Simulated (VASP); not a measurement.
Input of a VASP 6.6.1 run:

Contents of INCAR:

```
PREC = Accurate
ENCUT = 520
EDIFF = 1E-6
ISMEAR = -1
SIGMA = 0.1
LREAL = False
LASPH = True
NELM = 80
ALGO = Normal
ISIF = 2
LWAVE = False
LCHARG = False
GGA = B5
ALDAX = 1.0
AGGAX = 1.0
AGGAC = 1.0
ALDAC = 0.0
NBANDS = 11
```

File KPOINTS:

```
Automatic mesh
0
Gamma
  17 17 17
```

The input POSCAR:

```
Ni
1.0
   -1.4401760391      1.4401760391      1.4401760391
    1.4401760391     -1.4401760391      1.4401760391
    1.4401760391      1.4401760391     -1.4401760391
Ni
1
Direct
    0.0000000000      0.0000000000      0.0000000000
```

Potentials or basis: VASP PAW PBE potentials, release 64 (Ni).

The run is started by

```bash
$ cat potpaw_PBE.64/Ni/POTCAR > POTCAR
$ mpirun -np 1 vasp_std > vasp.out
```

Q: Estimate the pressure.

A: -5.7 GPa.

Q: What does it give for the band gap on the k mesh?

A: Zero (band 5 reaches 8.68 eV, above the bottom of band 6 at 7.80 eV).

Caveat: the PAW data sets were made with another functional, which shifts forces and pressure a little; the run has no spin polarisation. Spin polarisation is off, so any magnetic state and its effect on volume and gap are missing.

Time and hardware: the BLYP single point behind this took 38 s of wall time on one MPI rank of Intel Xeon 8259CL. The host was shared, so the time is rough.
